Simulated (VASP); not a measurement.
Zr, 2 atoms in the cell. The structure is cubic, space group Fd-3m (No. 227). The conventional cell has a = 6.192 Å, b = 6.192 Å, c = 6.192 Å, α = 90.00°, β = 90.00°, γ = 90.00°. Zr (site symmetry -43m) has 4 Zr at 2.68 Å within 3.5 Å.  This cell differs from its parent crystal: volume scaled by 0.96.

- Program: VASP 6.6.1
- Task: single point
- Functional: PBE
- Potentials or basis: VASP PAW PBE potentials, release 64 (Zr_sv)
- Cutoff: 520 eV
- k mesh: 10 × 10 × 10
- Occupations: fermi-dirac, width 0.05 eV
- Spin: no spin polarisation
- Dipole correction: no
- Further INCAR settings: ALGO = Normal; EDIFF = 1e-06; NBANDS = 19

Potentials or basis: VASP PAW PBE potentials, release 64 (Zr_sv).

Run with:

```console
$ cat potpaw_PBE.64/Zr_sv/POTCAR > POTCAR
$ mpirun -np 1 vasp_std > vasp.out
```

Hardware: 1 thread of Intel Xeon 6975P-C, with other jobs on the host.

Question: How long does it take, and how much memory?

Answer: Wall time 60 s on 1 thread of Intel Xeon 6975P-C, with other jobs on the host, peak memory 0.22 GiB. Counts: scf iterations 13, k points 47.
